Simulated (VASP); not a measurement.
# CoO (F-43m) in VASP: notebook

Runs on CoO. Level: PBEsol+U. Tasks: single point.

Program: VASP 6.6.1. These are calculated values, not measurements. Logs are shortened: lines on timing, memory, paths and dates and some standing lists are left out, and cuts for length are marked.

### Step 1. The cell of the first run

The structure is cubic, space group F-43m (No. 216). Conventional cell: a = 4.687 Å, b = 4.687 Å, c = 4.687 Å, α = 90.00°, β = 90.00°, γ = 90.00°. Co (site symmetry -43m) has 4 O at 2.03 Å within 2.7 Å. O (site symmetry -43m) has 4 Co at 2.03 Å within 2.7 Å.

### Step 2. Single point, PBEsol+U, collinear spin, ferromagnetic start

The input, INCAR:

```
PREC = Accurate ; ENCUT = 600
EDIFF = 1E-6 ; ISMEAR = 0
SIGMA = 0.05 ; LREAL = False
LASPH = True ; NELM = 200
ALGO = Normal ; ISIF = 2
LWAVE = False ; LCHARG = False
ISPIN = 2 ; MAGMOM = 2.5 0.19
LORBIT = 11 ; LMAXMIX = 4
LDAU = True ; LDAUTYPE = 1
LDAUL = 2 -1 ; LDAUU = 4 0
LDAUJ = 0.9 0 ; LDAUPRINT = 1
GGA = PS ; NBANDS = 18
GGA_COMPAT = False
```

The input, KPOINTS:

```
regular mesh
0
Gamma
  7 7 7
```

The input, POSCAR:

```
CoO
1.0
    0.0000000000      2.3436418400      2.3436418400
    2.3436418400      0.0000000000      2.3436418400
    2.3436418400      2.3436418400      0.0000000000
Co O
1 1
Direct
    0.0000000000      0.0000000000      0.0000000000
    0.2500000000      0.2500000000      0.2500000000
```

Potentials or basis: VASP PAW PBE potentials, release 64 (Co, O).

Command:

```sh
> cat potpaw_PBE.64/Co/POTCAR potpaw_PBE.64/O/POTCAR > POTCAR
> mpirun -np 1 vasp_std > vasp.out
```

OUTCAR:

```text
PREC = Accurate
   ENCUT = 600
   EDIFF = 1E-6
   ISMEAR = 0
   LREAL = False
   LASPH = True
   NELM = 200
   ISIF = 2
   ISPIN = 2
   LORBIT = 11
   GGA = PS

 ion  position               nearest neighbor table
   1  0.000  0.000  0.000-   2 2.03   2 2.03   2 2.03   2 2.03
   2  0.250  0.250  0.250-   1 2.03   1 2.03   1 2.03   1 2.03

  LATTYP: Found a face centered cubic cell.
 ALAT       =     4.6872836800

  Lattice vectors:

 A1 = (   0.0000000000,   2.3436418400,   2.3436418400)
 A2 = (   2.3436418400,   0.0000000000,   2.3436418400)
 A3 = (   2.3436418400,   2.3436418400,   0.0000000000)

Analysis of symmetry for initial positions (statically):
=====================================================================
 Subroutine PRICEL returns:
 Original cell was already a primitive cell.

 Routine SETGRP: Setting up the symmetry group for a
 face centered cubic supercell.

 Subroutine GETGRP returns: Found 24 space group operations
 (whereof 24 operations were pure point group operations)
 out of a pool of 48 trial point group operations.

The static configuration has the point symmetry T_d .

Analysis of symmetry for dynamics (positions and initial velocities):
=====================================================================
 Subroutine PRICEL returns:
 Original cell was already a primitive cell.

 Routine SETGRP: Setting up the symmetry group for a
 face centered cubic supercell.

 Subroutine GETGRP returns: Found 24 space group operations
 (whereof 24 operations were pure point group operations)
 out of a pool of 48 trial point group operations.

The dynamic configuration has the point symmetry T_d .

Analysis of structural, dynamic, and magnetic symmetry:
=====================================================================
 Subroutine PRICEL returns:
 Original cell was already a primitive cell.

 Routine SETGRP: Setting up the symmetry group for a
 face centered cubic supercell.

 Subroutine GETGRP returns: Found 24 space group operations
 (whereof 24 operations were pure point group operations)
 out of a pool of 48 trial point group operations.

The overall configuration has the point symmetry T_d .

 Subroutine INISYM returns: Found 24 space group operations
 (whereof 24 operations are pure point group operations),
 and found     1 'primitive' translations

----------------------------------------------------------------------------------------

                                     Primitive cell

  volume of cell :      25.7456

  direct lattice vectors                    reciprocal lattice vectors
     0.000000000  2.343641840  2.343641840    -0.213343179  0.213343179  0.213343179
     2.343641840  0.000000000  2.343641840     0.213343179 -0.213343179  0.213343179
     2.343641840  2.343641840  0.000000000     0.213343179  0.213343179 -0.213343179

  length of vectors
     3.314410075  3.314410075  3.314410075     0.369521225  0.369521225  0.369521225

  position of ions in fractional coordinates (direct lattice)
     0.000000000  0.000000000  0.000000000
     0.250000000  0.250000000  0.250000000

  ion indices of the primitive-cell ions
   primitive index   ion index
                 1           1
                 2           2

----------------------------------------------------------------------------------------

 KPOINTS: regular mesh

Automatic generation of k-mesh.
 Grid dimensions read from file:
[... 69 lines left out ...]
   TEBEG  =    0.0;   TEEND  =   0.0 temperature during run
   PSTRESS=    0.0 pullay stress
   NELECT =      15.0000    total number of electrons
   NUPDOWN=      -1.0000    fix difference up-down
   EMIN   =  10.00;   EMAX   =-10.00  energy-range for DOS
   EFERMI =   0.00;   METHOD = LEGACY
   ISMEAR =     0;   SIGMA  =   0.05  broadening in eV -4-tet -1-fermi 0-gaus
   EFERMI_NEDOS =   21; number of points for ismear=-14 and -15
   IALGO  =     38    algorithm
   IMIX   =      4    mixing-type and parameters
     AMIX     =   0.40;   BMIX     =  1.00
     AMIX_MAG =   1.60;   BMIX_MAG =  1.00
  volume/ion in A,a.u.               =      12.87        86.87
  Fermi-wavevector in a.u.,A,eV,Ry     =   1.367322  2.583863 25.437022  1.869568
  Thomas-Fermi vector in A             =   2.493384
   LORBIT       =     11    0 simple, 1 ext, 2 COOP (PROOUT), +10 PAW based schemes
 LDA+U is selected, type is set to LDAUTYPE =  1
   angular momentum for each species LDAUL =     2   -1
   U (eV)           for each species LDAUU =   4.0  0.0
   J (eV)           for each species LDAUJ =   0.9  0.0
   GGA     = PS    functional components
   LHFCALC =     F    Hartree Fock is set to
   AEXX    =    0.0000 exact exchange contribution
   IVDW    =     0    specifies the selected vdW correction
   LEPSILON=     F    determine dielectric tensor
   LRPA    =     F    only Hartree local field effects (RPA)
 spin polarized calculation
 Gauss-broadening in eV      SIGMA  =   0.05
  energy-cutoff  :      600.00
  volume of cell :       25.75
 maximum number of plane-waves:       881
   NGX = 13   NGY = 13   NGZ = 13

atom =   1  type =  1  l = 2

 onsite density matrix

spin component  1

  0.9860  0.0000 -0.0000  0.0000  0.0000
  0.0000  0.9860 -0.0000 -0.0000 -0.0000
 -0.0000 -0.0000  0.9648  0.0000 -0.0000
  0.0000 -0.0000  0.0000  0.9860 -0.0000
  0.0000 -0.0000 -0.0000 -0.0000  0.9648

spin component  2

  0.1086 -0.0000  0.0000 -0.0000 -0.0000
 -0.0000  0.1086 -0.0000  0.0000 -0.0000
  0.0000 -0.0000  0.9554 -0.0000  0.0000
 -0.0000  0.0000 -0.0000  0.1086 -0.0000
 -0.0000 -0.0000  0.0000 -0.0000  0.9554

 occupancies and eigenvectors

  o =  0.1086  v =  0.0000  0.0000  0.0000  0.0000  0.0000  1.0000  0.0000  0.0000  0.0000  0.0000      0.0000  0.0000  0.0000  0.0000  0.0000  0.0000  0.0000  0.0000  0.0000  0.0000
  o =  0.1086  v =  0.0000  0.0000  0.0000  0.0000  0.0000  0.0000  0.6837 -0.0000 -0.7297  0.0000      0.0000  0.0000  0.0000  0.0000  0.0000  0.0000  0.0000  0.0000  0.0000  0.0000
  o =  0.1086  v =  0.0000  0.0000  0.0000  0.0000  0.0000  0.0000 -0.7297 -0.0000 -0.6837 -0.0000      0.0000  0.0000  0.0000  0.0000  0.0000  0.0000  0.0000  0.0000  0.0000  0.0000
  o =  0.9554  v =  0.0000  0.0000  0.0000  0.0000  0.0000  0.0000 -0.0000 -0.6722  0.0000  0.7404      0.0000  0.0000  0.0000  0.0000  0.0000  0.0000  0.0000  0.0000  0.0000  0.0000
  o =  0.9554  v =  0.0000  0.0000  0.0000  0.0000  0.0000  0.0000 -0.0000  0.7404  0.0000  0.6722      0.0000  0.0000  0.0000  0.0000  0.0000  0.0000  0.0000  0.0000  0.0000  0.0000
  o =  0.9648  v =  0.0000 -0.0000  0.0158  0.0000  0.9999  0.0000  0.0000  0.0000  0.0000  0.0000      0.0000  0.0000  0.0000  0.0000  0.0000  0.0000  0.0000  0.0000  0.0000  0.0000
  o =  0.9648  v =  0.0000  0.0000 -0.9999 -0.0000  0.0158  0.0000  0.0000  0.0000  0.0000  0.0000      0.0000  0.0000  0.0000  0.0000  0.0000  0.0000  0.0000  0.0000  0.0000  0.0000
  o =  0.9860  v =  0.0000  0.8997  0.0000 -0.4366  0.0000  0.0000  0.0000  0.0000  0.0000  0.0000      0.0000  0.0000  0.0000  0.0000  0.0000  0.0000  0.0000  0.0000  0.0000  0.0000
  o =  0.9860  v =  0.0000  0.4366  0.0000  0.8997 -0.0000  0.0000  0.0000  0.0000  0.0000  0.0000      0.0000  0.0000  0.0000  0.0000  0.0000  0.0000  0.0000  0.0000  0.0000  0.0000
  o =  0.9860  v =  1.0000  0.0000  0.0000  0.0000  0.0000  0.0000  0.0000  0.0000  0.0000  0.0000      0.0000  0.0000  0.0000  0.0000  0.0000  0.0000  0.0000  0.0000  0.0000  0.0000

 number of electron      14.9999999 magnetization       2.9999609

 Free energy of the ion-electron system (eV)
  ---------------------------------------------------
  ext. energy  EPLUGINS =         0.00000000
  ---------------------------------------------------
  free energy    TOTEN  =       -13.13576475 eV

  energy without entropy =      -13.13576475  energy(sigma->0) =      -13.13576475

 E-fermi :   4.2020     XC(G=0): -10.7481

 val. band max:        3.9537501168   @ k =   0.0000   0.0000   0.0000
 cond. band min:       4.4798276798   @ k =   0.0000   0.0000   0.0000
 fundamental gap:      0.5260775631
 Fermi energy:         4.2020089911

 spin component 1

 k-point     1 :       0.0000    0.0000    0.0000
  band No.  band energies     occupation
      1     -14.0493      1.00000
      2      -1.9665      1.00000
      3      -1.9665      1.00000
      4      -1.9665      1.00000
      5       1.4218      1.00000
      6       1.4219      1.00000
[... 396 lines left out ...]
      4      -0.4006      1.00000
      5       0.0711      1.00000
      6       0.3251      1.00000
[... 10 lines left out ...]
     17      27.8942      0.00000
     18      30.5787      0.00000
 Fermi energy:         4.2020089911

 spin component 2

 k-point     1 :       0.0000    0.0000    0.0000
  band No.  band energies     occupation
      1     -13.6965      1.00000
      2       1.0093      1.00000
      3       1.0094      1.00000
      4       1.0097      1.00000
      5       2.3283      1.00000
      6       2.3290      1.00000
[... 397 lines left out ...]
      5       2.8163      1.00000
      6       3.2354      1.00000
[... 10 lines left out ...]
     17      28.7430      0.00000
     18      31.6056      0.00000

------------------------ aborting loop because EDIFF is reached ----------------------------------------

  FORCE on cell =-STRESS in cart. coord.  units (eV):
  Direction    XX          YY          ZZ          XY          YZ          ZX
  --------------------------------------------------------------------------------------
  -------------------------------------------------------------------------------------
  Total       -1.7580018     -1.7580018     -1.7580018     -0.0000000      0.0000000      0.0000000
  in kB     -109.4022293   -109.4022293   -109.4022293     -0.0000000      0.0000000      0.0000000
  external PRESSURE =    -109.4022293 kB  Pullay stress =       0.0000000 kB

 VOLUME and BASIS-vectors are now :
 -----------------------------------------------------------------------------
  energy-cutoff  :      600.00
  volume of cell :       25.75
      direct lattice vectors                 reciprocal lattice vectors
     0.000000000  2.343641840  2.343641840    -0.213343179  0.213343179  0.213343179
     2.343641840  0.000000000  2.343641840     0.213343179 -0.213343179  0.213343179
     2.343641840  2.343641840  0.000000000     0.213343179  0.213343179 -0.213343179

 POSITION                                       TOTAL-FORCE (eV/Angst)
 -----------------------------------------------------------------------------------
      0.00000      0.00000      0.00000        -0.000000     -0.000000      0.000000
      1.17182      1.17182      1.17182         0.000000      0.000000     -0.000000
 -----------------------------------------------------------------------------------
    total drift:                               -0.000000     -0.000000     -0.000000

  FREE ENERGIE OF THE ION-ELECTRON SYSTEM (eV)
  ---------------------------------------------------
  free  energy   TOTEN  =       -13.1357647539 eV

  energy  without entropy=      -13.1357647539  energy(sigma->0) =      -13.13576475

 total charge

# of ion       s       p       d       tot
------------------------------------------
    1        0.332   0.378   7.101   7.811
    2        1.537   3.419   0.000   4.956
--------------------------------------------------
tot          1.869   3.796   7.101  12.767

 magnetization (x)

# of ion       s       p       d       tot
------------------------------------------
    1        0.021   0.042   2.650   2.713
    2        0.013   0.156   0.000   0.169
--------------------------------------------------
tot          0.034   0.198   2.650   2.882
```

Wall time 32 s (1 thread of Intel Xeon 8481C, shared host); peak memory 0.18 GiB.

What came out:

- Free energy: -13.1358 eV
- Pressure: -10.9 GPa
- Band gap on the k mesh: 0.53 eV
- Net moment: 3.00 μB per cell
- Site moments: Co +2.71; O +0.17 μB
- Valence electrons inside the program's atomic spheres: Co 7.81; O 4.96

Levels at points of the mesh, in eV from the valence-band top:
Spin up:
```tsv
k point	band 6	band 7	band 8	band 9	band 10	band 11	band 12	band 13
(0.00, 0.00, 0.00)	-2.53	0.00	0.00	0.00	0.53	13.76	13.76	13.76
```
Spin down:
```
           k point  band 3  band 4  band 5  band 6  band 7  band 8  band 9  band 10
(0.00, 0.00, 0.00)   -2.94   -2.94   -1.63   -1.62    1.23    4.23    4.23     4.23
```

Eigenvalues of the final occupation matrices:
| site | spin | trace | eigenvalues |
| --- | --- | --- | --- |
| site 1 d | 1 | 4.89 | 0.96 0.96 0.99 0.99 0.99 |
| site 1 d | 2 | 2.24 | 0.11 0.11 0.11 0.96 0.96 |

Caveat: the cell stands under tension; the PAW data sets were made with another functional, which shifts forces and pressure a little; a cell with one magnetic atom can't hold antiferromagnetic order, which such compounds often take. The state reached can hang on the start; a lower one may exist.

### Step 3. Single point, PBEsol+U, collinear spin, ferromagnetic start

The input, INCAR:

```
PREC = Accurate
ENCUT = 600
EDIFF = 1E-6
ISMEAR = 0
SIGMA = 0.05
LREAL = F
LASPH = T
NELM = 200
ALGO = Normal
ISIF = 2
LWAVE = F
LCHARG = F
ISPIN = 2
MAGMOM = 2.59 0.1
LORBIT = 11
NUPDOWN = 2.7
LMAXMIX = 4
LDAU = T
LDAUTYPE = 1
LDAUL = 2 -1
LDAUU = 4 0
LDAUJ = 0.9 0
LDAUPRINT = 1
GGA = PS
NBANDS = 18
GGA_COMPAT = F
```

The input, KPOINTS:

```
Automatic mesh
0
Gamma
  7 7 7
```

POSCAR is that of step 2.

Potentials or basis: VASP PAW PBE potentials, release 64 (Co, O).

Command:

```sh
> cat potpaw_PBE.64/Co/POTCAR potpaw_PBE.64/O/POTCAR > POTCAR
> mpirun -np 1 vasp_std > vasp.out
```

Wall time 46 s (1 thread of Intel Xeon 8481C, shared host); peak memory 0.18 GiB.

Results (log left out):

```
Free energy                                           : -12.9045 eV
Pressure                                              : -14.3 GPa
Net moment                                            : 2.70 μB per cell
Site moments                                          : Co +2.55; O +0.09 μB
Valence electrons inside the program's atomic spheres : Co 7.83; O 4.93
```

Eigenvalues of the final occupation matrices:
```tsv
site	spin	trace	eigenvalues
site 1 d	1	4.82	0.96 0.96 0.97 0.97 0.97
site 1 d	2	2.33	0.14 0.14 0.14 0.95 0.95
```

Caveat: the cell stands under tension; the PAW data sets were made with another functional, which shifts forces and pressure a little; the total moment is fixed, so each spin has its own Fermi level and the state may be an excited one; a cell with one magnetic atom can't hold antiferromagnetic order, which such compounds often take. The state reached can hang on the start; a lower one may exist.

### Step 4. Single point, PBEsol+U, collinear spin, ferromagnetic start

The input, INCAR:

```
  PREC = Accurate
  ENCUT = 600
  EDIFF = 1E-6
  ISMEAR = 0
  SIGMA = 0.05
  LREAL = False
  LASPH = True
  NELM = 200
  ALGO = Normal
  ISIF = 2
  LWAVE = False
  LCHARG = True
  ISPIN = 2
  MAGMOM = 2.75 0.2
  LORBIT = 11
  LMAXMIX = 4
  LDAU = True
  LDAUTYPE = 1
  LDAUL = 2 -1
  LDAUU = 4 0
  LDAUJ = 0.9 0
  LDAUPRINT = 1
  GGA = PS
  LELF = True
  LVHAR = True
  NBANDS = 18
  GGA_COMPAT = False
```

KPOINTS is that of step 3.

POSCAR is that of step 3.

Command:

```sh
> cat potpaw_PBE.64/Co/POTCAR potpaw_PBE.64/O/POTCAR > POTCAR
> mpirun -np 1 vasp_std > vasp.out
```

It took 36 s on 1 thread of Intel Xeon 8481C, shared host; peak memory 0.18 GiB.

It converged, with:

```
Free energy                                           : -13.1358 eV
Pressure                                              : -10.9 GPa
Band gap on the k mesh                                : 0.53 eV
Net moment                                            : 3.00 μB per cell
Site moments                                          : Co +2.71; O +0.17 μB
Valence electrons inside the program's atomic spheres : Co 7.81; O 4.96
```

Levels at points of the mesh, in eV from the valence-band top:
Spin up:
| k point | band 7 | band 8 | band 9 | band 10 | band 11 | band 12 |
| --- | --- | --- | --- | --- | --- | --- |
| (0.00, 0.00, 0.00) | 0.00 | 0.00 | 0.00 | 0.53 | 13.76 | 13.76 |
Spin down:
```
           k point  band 2  band 3  band 4  band 5  band 6  band 7  band 8  band 9  band 10  band 11
(0.00, 0.00, 0.00)   -2.94   -2.94   -2.94   -1.63   -1.63    1.23    4.23    4.23     4.23    14.37
```

Eigenvalues of the final occupation matrices:
| site | spin | trace | eigenvalues |
| --- | --- | --- | --- |
| site 1 d | 1 | 4.89 | 0.96 0.96 0.99 0.99 0.99 |
| site 1 d | 2 | 2.24 | 0.11 0.11 0.11 0.96 0.96 |

Caveat: the cell stands under tension; the PAW data sets were made with another functional, which shifts forces and pressure a little; a cell with one magnetic atom can't hold antiferromagnetic order, which such compounds often take. The state reached can hang on the start; a lower one may exist.
